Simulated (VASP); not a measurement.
# Bi (R-3m) in VASP: a series of runs

Runs on Bi. Level: PBEsol. Tasks: single point.

Program: VASP 6.6.1. These are calculated values, not measurements. Logs are shortened: lines on timing, memory, paths and dates and some standing lists are left out, and cuts for length are marked.

## 1. The cell of the first run

The structure is trigonal, space group R-3m (No. 166). Conventional cell: a = 4.546 Å, b = 4.546 Å, c = 11.862 Å, α = 90.00°, β = 90.00°, γ = 120.00°. Bi (site symmetry 3m) has 6 Bi at 3.07 to 3.53 Å within 4.0 Å.

## 2. Single point, PBEsol

INCAR

```
SYSTEM = Bi
PREC     = Accurate       ! precision mode
ENCUT    = 520            ! plane-wave cutoff, eV
EDIFF    = 1E-7           ! SCF threshold, eV
ISMEAR   = 0              ! smearing method
SIGMA    = 0.15           ! smearing width, eV
LREAL    = .FALSE.        ! projectors in reciprocal space
LASPH    = .TRUE.         ! aspherical terms in the spheres
NELM     = 100            ! most SCF steps
ALGO     = Fast           ! electronic algorithm
ISIF     = 2              ! what is computed and relaxed
LWAVE    = .FALSE.        ! write WAVECAR
LCHARG   = .FALSE.        ! write CHGCAR
GGA      = PS             ! functional
NBANDS   = 22             ! bands
```

KPOINTS

```
Automatic mesh
0
G
  12 12 12
  0 0 0
```

POSCAR

```
Bi
1.0
    2.2729996784      1.3123169762      3.9540000000
   -2.2729996784      1.3123169762      3.9540000000
    0.0000000000     -2.6246339523      3.9540000000
Bi
2
Direct
    0.2338900000      0.2338900000      0.2338900000
    0.7661100000      0.7661100000      0.7661100000
```

Potentials or basis: VASP PAW PBE potentials, release 64 (Bi_d).

Started as:

```bash
$ cat potpaw_PBE.64/Bi_d/POTCAR > POTCAR
$ mpirun -np 1 vasp_std > vasp.out
```

OUTCAR:

```text
SYSTEM = Bi
   PREC = Accurate
   ENCUT = 520
   EDIFF = 1E-7
   ISMEAR = 0
   LREAL = .FALSE.
   LASPH = .TRUE.
   NELM = 100
   ISIF = 2
   GGA = PS

 ion  position               nearest neighbor table
   1  0.234  0.234  0.234-   2 3.07   2 3.07   2 3.07   2 3.53   2 3.53   2 3.53
   2  0.766  0.766  0.766-   1 3.07   1 3.07   1 3.07   1 3.53   1 3.53   1 3.53

  LATTYP: Found a trigonal (rhomboedric) cell.
 ALAT       =     4.7458212550
 COS(alpha) =     0.5412184017

  Lattice vectors:

 A1 = (   2.2729996784,   1.3123169762,   3.9540000000)
 A2 = (  -2.2729996784,   1.3123169762,   3.9540000000)
 A3 = (   0.0000000000,  -2.6246339523,   3.9540000000)

Analysis of symmetry for initial positions (statically):
=====================================================================
 Subroutine PRICEL returns:
 Original cell was already a primitive cell.

 Routine SETGRP: Setting up the symmetry group for a
 trigonal (rhombohedral) supercell.

 Subroutine GETGRP returns: Found 12 space group operations
 (whereof 12 operations were pure point group operations)
 out of a pool of 12 trial point group operations.

The static configuration has the point symmetry D_3d.

Analysis of symmetry for dynamics (positions and initial velocities):
=====================================================================
 Subroutine PRICEL returns:
 Original cell was already a primitive cell.

 Routine SETGRP: Setting up the symmetry group for a
 trigonal (rhombohedral) supercell.

 Subroutine GETGRP returns: Found 12 space group operations
 (whereof 12 operations were pure point group operations)
 out of a pool of 12 trial point group operations.

The dynamic configuration has the point symmetry D_3d.

 Subroutine INISYM returns: Found 12 space group operations
 (whereof 12 operations are pure point group operations),
 and found     1 'primitive' translations

----------------------------------------------------------------------------------------

                                     Primitive cell

  volume of cell :      70.7662

  direct lattice vectors                    reciprocal lattice vectors
     2.272999678  1.312316976  3.954000000     0.219973634  0.127001837  0.084302816
    -2.272999678  1.312316976  3.954000000    -0.219973634  0.127001837  0.084302816
     0.000000000 -2.624633952  3.954000000     0.000000000 -0.254003674  0.084302816

  length of vectors
     4.745821255  4.745821255  4.745821255     0.267628158  0.267628158  0.267628158

  position of ions in fractional coordinates (direct lattice)
     0.233890000  0.233890000  0.233890000
     0.766110000  0.766110000  0.766110000

  ion indices of the primitive-cell ions
   primitive index   ion index
                 1           1
                 2           2

----------------------------------------------------------------------------------------

 KPOINTS: Automatic mesh

Automatic generation of k-mesh.
 Grid dimensions read from file:
 generate k-points for:   12   12   12

 Generating k-lattice:

  Cartesian coordinates                     Fractional coordinates (reciprocal lattice)
     0.018331136  0.010583486  0.007025235     0.083333333  0.000000000  0.000000000
    -0.018331136  0.010583486  0.007025235     0.000000000  0.083333333  0.000000000
     0.000000000 -0.021166973  0.007025235     0.000000000  0.000000000  0.083333333

  Length of vectors
     0.022302347  0.022302347  0.022302347

  Shift w.r.t. Gamma in fractional coordinates (k-lattice)
     0.000000000  0.000000000  0.000000000

 Subroutine IBZKPT returns following result:
 ===========================================

 Found    189 irreducible k-points:

 Following reciprocal coordinates:
            Coordinates               Weight
  0.000000  0.000000  0.000000      1.000000
  0.083333 -0.000000  0.000000      6.000000
  0.166667  0.000000 -0.000000      6.000000
  0.250000 -0.000000 -0.000000      6.000000
  0.333333 -0.000000 -0.000000      6.000000
  0.416667 -0.000000  0.000000      6.000000
[... 16 lines left out ...]
  0.500000  0.166667 -0.000000     12.000000
 -0.416667  0.166667 -0.000000     12.000000
 [... further k-points ...]
   k-points           NKPTS =    189   k-points in BZ     NKDIM =    189   number of bands    NBANDS=     22
   number of dos      NEDOS =    301   number of ions     NIONS =      2
   total plane-waves  NPLWV =  46656
   dimension x,y,z NGX =    36 NGY =   36 NGZ =   36
   dimension x,y,z NGXF=    72 NGYF=   72 NGZF=   72
   ions per type =               2
   NGX,Y,Z   is equivalent  to a cutoff of  12.61, 12.61, 12.61 a.u.
   NGXF,Y,Z  is equivalent  to a cutoff of  25.22, 25.22, 25.22 a.u.
 SYSTEM =  Bi
   PREC   = accura    normal or accurate (medium, high low for compatibility)
   ISTART =      0    job   : 0-new  1-cont  2-samecut
   ICHARG =      2    charge: 1-file 2-atom 10-const
   ISPIN  =      1    spin polarized calculation?
   LNONCOLLINEAR =      F non collinear calculations
   LSORBIT =      F    spin-orbit coupling
   LASPH  =      T    aspherical Exc in radial PAW
   ENCUT  =  520.0 eV  38.22 Ry    6.18 a.u.   8.82  8.82  8.82*2*pi/ulx,y,z
   NELM   =    100;   NELMIN=  2; NELMDL= -5     # of ELM steps
   EDIFF  = 0.1E-06   stopping-criterion for ELM
   LREAL  =      F    real-space projection
   EDIFFG = 0.1E-05   stopping-criterion for IOM
   NSW    =      0    number of steps for IOM
   IBRION =     -1    ionic relax: 0-MD 1-quasi-New 2-CG
   NFREE  =      0    steps in history (QN), initial steepest desc. (CG)
   ISIF   =      2    stress and relaxation
   ISYM   =      2    0-nonsym 1-usesym 2-fastsym
   POTIM  = 0.5000    time-step for ionic-motion
   TEBEG  =    0.0;   TEEND  =   0.0 temperature during run
   PSTRESS=    0.0 pullay stress
   NELECT =      30.0000    total number of electrons
   NUPDOWN=      -1.0000    fix difference up-down
   EMIN   =  10.00;   EMAX   =-10.00  energy-range for DOS
   EFERMI =   0.00;   METHOD = LEGACY
   ISMEAR =     0;   SIGMA  =   0.15  broadening in eV -4-tet -1-fermi 0-gaus
   EFERMI_NEDOS =   21; number of points for ismear=-14 and -15
   IALGO  =     68    algorithm
   IMIX   =      4    mixing-type and parameters
     AMIX     =   0.40;   BMIX     =  1.00
     AMIX_MAG =   1.60;   BMIX_MAG =  1.00
  volume/ion in A,a.u.               =      35.38       238.78
  Fermi-wavevector in a.u.,A,eV,Ry     =   1.229815  2.324014 20.578074  1.512446
  Thomas-Fermi vector in A             =   2.364688
   LORBIT       =      0    0 simple, 1 ext, 2 COOP (PROOUT), +10 PAW based schemes
   GGA     = PS    functional components
   LHFCALC =     F    Hartree Fock is set to
   AEXX    =    0.0000 exact exchange contribution
   IVDW    =     0    specifies the selected vdW correction
   LEPSILON=     F    determine dielectric tensor
   LRPA    =     F    only Hartree local field effects (RPA)
 non-spin polarized calculation
 RMM-DIIS sequential band-by-band and
 Gauss-broadening in eV      SIGMA  =   0.15
  energy-cutoff  :      520.00
  volume of cell :       70.77
 maximum number of plane-waves:      1941
   NGX = 17   NGY = 17   NGZ = 17

 number of electron      30.0000004 magnetization

 Free energy of the ion-electron system (eV)
  ---------------------------------------------------
  ext. energy  EPLUGINS =         0.00000000
  ---------------------------------------------------
  free energy    TOTEN  =        -8.59871136 eV

  energy without entropy =       -8.59633560  energy(sigma->0) =       -8.59752348

 E-fermi :   6.1075     XC(G=0):  -9.6727

 val. band max:        6.0866665890   @ k =   0.4167   0.0833   0.0833
 cond. band min:       6.1489320700   @ k =   0.4167  -0.0000   0.0000
 fundamental gap:      0.0622654810
 Fermi energy:         6.1074827460

 k-point     1 :       0.0000    0.0000    0.0000
  band No.  band energies     occupation
      1     -16.7413      2.00000
      2     -16.7413      2.00000
      3     -16.5909      2.00000
      4     -16.5909      2.00000
      5     -16.5741      2.00000
      6     -16.4073      2.00000
[... 14 lines left out ...]
     21      11.8718      0.00000
     22      12.0908      0.00000

 k-point     2 :       0.0833   -0.0000    0.0000
  band No.  band energies     occupation
      1     -16.7363      2.00000
      2     -16.7349      2.00000
      3     -16.5886      2.00000
      4     -16.5870      2.00000
      5     -16.5708      2.00000
      6     -16.4104      2.00000
[... 14 lines left out ...]
     21      11.9298      0.00000
     22      12.7007      0.00000

 k-point     3 :       0.1667    0.0000   -0.0000
  band No.  band energies     occupation
      1     -16.7221      2.00000
      2     -16.7161      2.00000
      3     -16.5826      2.00000
      4     -16.5757      2.00000
      5     -16.5607      2.00000
      6     -16.4205      2.00000
[... 14 lines left out ...]
     21      12.2117      0.00000
     22      13.9336      0.00000

 k-point     4 :       0.2500   -0.0000   -0.0000
  band No.  band energies     occupation
      1     -16.7006      2.00000
      2     -16.6863      2.00000
      3     -16.5744      2.00000
      4     -16.5582      2.00000
      5     -16.5438      2.00000
      6     -16.4386      2.00000
[... 14 lines left out ...]
     21      12.7789      0.00000
     22      15.3808      0.00000

 k-point     5 :       0.3333   -0.0000   -0.0000
  band No.  band energies     occupation
      1     -16.6758      2.00000
      2     -16.6478      2.00000
      3     -16.5659      2.00000
      4     -16.5365      2.00000
      5     -16.5222      2.00000
      6     -16.4638      2.00000
[... 14 lines left out ...]
     21      13.5917      0.00000
     22      16.3088      0.00000

 k-point     6 :       0.4167   -0.0000    0.0000
  band No.  band energies     occupation
      1     -16.6545      2.00000
      2     -16.6051      2.00000
      3     -16.5592      2.00000
      4     -16.5135      2.00000
      5     -16.5128      2.00000
      6     -16.4792      2.00000
[... 14 lines left out ...]
     21      14.5944      0.00000
     22      15.4546      0.00000

 k-point     7 :       0.5000   -0.0000   -0.0000
  band No.  band energies     occupation
      1     -16.6456      2.00000
      2     -16.5759      2.00000
      3     -16.5556      2.00000
      4     -16.5338      2.00000
      5     -16.4966      2.00000
      6     -16.4817      2.00000
[... 324 lines left out ...]
      6     -16.4390      2.00000
[... 14 lines left out ...]
     21      13.3009      0.00000
     22      13.7554      0.00000

 k-point    21 :       0.3333    0.1667    0.0000
  band No.  band energies     occupation
      1     -16.7144      2.00000
      2     -16.6377      2.00000
      3     -16.5772      2.00000
      4     -16.5503      2.00000
      5     -16.5223      2.00000
      6     -16.4589      2.00000
[... 14 lines left out ...]
     21      14.0878      0.00000
     22      14.9082      0.00000

 k-point    22 :       0.4167    0.1667    0.0000
  band No.  band energies     occupation
      1     -16.6920      2.00000
      2     -16.6098      2.00000
      3     -16.5603      2.00000
      4     -16.5449      2.00000
      5     -16.5014      2.00000
      6     -16.4816      2.00000
[... 14 lines left out ...]
     21      15.1001      0.00000
     22      15.3516      0.00000

 k-point    23 :       0.5000    0.1667   -0.0000
  band No.  band energies     occupation
      1     -16.6727      2.00000
      2     -16.5864      2.00000
      3     -16.5476      2.00000
      4     -16.5339      2.00000
      5     -16.5051      2.00000
      6     -16.4801      2.00000
[... 14 lines left out ...]
     21      15.1019      0.00000
     22      15.3469      0.00000

 k-point    24 :      -0.4167    0.1667   -0.0000
  band No.  band energies     occupation
      1     -16.6697      2.00000
      2     -16.5627      2.00000
      3     -16.5497      2.00000
      4     -16.5359      2.00000
      5     -16.5022      2.00000
      6     -16.4886      2.00000
[... 14 lines left out ...]
     21      14.0594      0.00000
     22      16.1084      0.00000

 [... further k-points ...]

------------------------ aborting loop because EDIFF is reached ----------------------------------------

  FORCE on cell =-STRESS in cart. coord.  units (eV):
  Direction    XX          YY          ZZ          XY          YZ          ZX
  --------------------------------------------------------------------------------------
  -------------------------------------------------------------------------------------
  Total       -0.3235149     -0.3235149     -0.2569356      0.0000000     -0.0000000      0.0000000
  in kB       -7.3245133     -7.3245133     -5.8171319      0.0000000     -0.0000000      0.0000000
  external PRESSURE =      -6.8220528 kB  Pullay stress =       0.0000000 kB

 VOLUME and BASIS-vectors are now :
 -----------------------------------------------------------------------------
  energy-cutoff  :      520.00
  volume of cell :       70.77
      direct lattice vectors                 reciprocal lattice vectors
     2.272999678  1.312316976  3.954000000     0.219973634  0.127001837  0.084302816
    -2.272999678  1.312316976  3.954000000    -0.219973634  0.127001837  0.084302816
     0.000000000 -2.624633952  3.954000000     0.000000000 -0.254003674  0.084302816

 POSITION                                       TOTAL-FORCE (eV/Angst)
 -----------------------------------------------------------------------------------
      0.00000      0.00000      2.77440         0.000000      0.000000      0.129489
      0.00000      0.00000      9.08760         0.000000     -0.000000     -0.129489
 -----------------------------------------------------------------------------------
    total drift:                                0.000000     -0.000000      0.000000

  FREE ENERGIE OF THE ION-ELECTRON SYSTEM (eV)
  ---------------------------------------------------
  free  energy   TOTEN  =        -8.5987113569 eV

  energy  without entropy=       -8.5963355959  energy(sigma->0) =       -8.59752348
```

It took 9.5 min on 1 thread of Intel Xeon Platinum 8488C (Sapphire Rapids), shared host; peak memory 0.37 GiB.

Results:

* Free energy: -8.5987 eV
* Pressure: -0.7 GPa
* Largest force: 0.129 eV/Å
* Band gap on the k mesh: zero (bands 15 and 16 overlap by 0.23 eV)

Forces in eV/Å, atoms in the order of the input:
```
Bi   0.000  0.000  0.129
Bi   0.000  0.000 -0.129
```

Caveat: the PAW data sets were made with another functional, which shifts forces and pressure a little; spin-orbit coupling is left out, which moves the levels of the heavy elements.

## 3. Single point, PBEsol

INCAR

```
ALGO = Fast ; EDIFF = 1E-6
ENCUT = 520 ; GGA = PS
ISIF = 2 ; ISMEAR = 0
LASPH = True ; LCHARG = False
LREAL = False ; LWAVE = False
NBANDS = 22 ; NELM = 60
PREC = Accurate ; SIGMA = 0.15
```

KPOINTS

```
k-points
0
Gamma
  12 12 12
```

POSCAR is that of step 2.

Potentials or basis: VASP PAW PBE potentials, release 64 (Bi_d).

Started as:

```bash
$ cat potpaw_PBE.64/Bi_d/POTCAR > POTCAR
$ mpirun -np 1 vasp_std > vasp.out
```

It took 7 min on 1 thread of Intel Xeon Platinum 8488C (Sapphire Rapids), shared host; peak memory 0.37 GiB.

It converged, with:

```
Free energy            : -8.5987 eV
Pressure               : -0.7 GPa
Largest force          : 0.129 eV/Å
Band gap on the k mesh : zero (bands 15 and 16 overlap by 0.23 eV)
```

Forces on the atoms (eV/Å):
```
Bi   0.000  0.000  0.129
Bi   0.000  0.000 -0.129
```

Stress tensor (GPa, compression positive):
```
-0.75  0.00  0.00
 0.00 -0.75  0.00
 0.00  0.00 -0.59
```

Levels at points of the mesh, in eV from the Fermi level:
```csv
k point,band 13,band 14,band 15,band 16,band 17,band 18
"(0.00, 0.00, 0.00)",-1.47,-1.20,-1.20,2.47,2.95,2.95
"(0.50, 0.00, 0.00)",-1.34,-1.19,-0.28,-0.28,0.53,1.03
"(0.50, 0.50, 0.00)",-4.68,-3.01,-2.89,2.32,4.92,5.41
"(0.50, 0.50, 0.50)",-0.97,-0.61,-0.61,0.69,0.69,0.73
```

Caveat: the PAW data sets were made with another functional, which shifts forces and pressure a little; spin-orbit coupling is left out, which moves the levels of the heavy elements.

The gap in the log of VASP goes by the Fermi energy; the results here count the filled bands.